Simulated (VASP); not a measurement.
Write the native input for VASP 6.6.1 that does the following.

| Quantity | Value |
| --- | --- |
| Task | relaxation of cell and atoms |
| Functional | PBE |
| Potentials or basis | VASP PAW PBE potentials, release 64 (Ti_sv, Si, Ni) |
| Cutoff | 600 eV |
| k mesh | 6 × 6 × 6 |
| Occupations | gaussian, width 0.1 eV |
| Spin | no spin polarisation |
| Dipole correction | no |
| Further INCAR settings | ALGO = Normal; EDIFF = 1e-06; IBRION = 2; EDIFFG = -0.04; NSW = 90; ISIF = 3 |

The structure of TiSi4Ni3 lies in POSCAR:

```
TiSi4Ni3
1.0
    3.2189579327      1.8584662290      2.8010475111
   -3.2189579327      1.8584662290      2.8010475111
    0.0000000000     -3.7169324579      2.8010475111
Ti Si Ni
1 4 3
Direct
    0.3609889057      0.3609889057      0.3609889057
    0.3340291878      0.8571899161      0.1532092215
    0.1532092215      0.3340291878      0.8571899161
    0.8571899161      0.1532092215      0.3340291878
    0.6590957120      0.6590957120      0.6590957120
    0.6487593191      0.1291492516      0.8575690992
    0.8575690992      0.6487593191      0.1291492516
    0.1291492516      0.8575690992      0.6487593191
```

The input as run:

INCAR

```
ALGO = Normal
EDIFF = 1E-6
EDIFFG = -0.04
ENCUT = 600
GGA = PE
IBRION = 2
ISIF = 3
ISMEAR = 0
LASPH = True
LCHARG = False
LREAL = False
LWAVE = False
NELM = 80
NSW = 90
PREC = Accurate
SIGMA = 0.1
```

KPOINTS

```
k-points
0
Gamma
  6 6 6
```

Potentials or basis: VASP PAW PBE potentials, release 64 (Ti_sv, Si, Ni).

Run with:

```sh
$ cat potpaw_PBE.64/Ti_sv/POTCAR potpaw_PBE.64/Si/POTCAR potpaw_PBE.64/Ni/POTCAR > POTCAR
$ mpirun -np 1 vasp_std > vasp.out
```

Results of the run:

```yaml
Relaxed_volume: 12.57 Å³/atom
Relaxed_cell: a = 4.657 Å, b = 4.657 Å, c = 4.657 Å, α = 86.93°, β = 86.93°, γ = 86.93°
Space_group_after_relaxing_to_0.1_Å: R3 (No. 146)
Energy_gained_by_relaxing: 0.8 meV/atom
Ionic_steps: 6
Pressure_after_relaxing: 0.0 GPa
Largest_force_after_relaxing: 0.031 eV/Å
Band_gap_on_the_k_mesh: zero (bands 29 and 30 overlap by 0.46 eV)
```

Wall time 11 min on 1 thread of AMD EPYC 7R43 64-Core Processor (Zen 3), with other jobs on the host, peak memory 0.3 GiB.
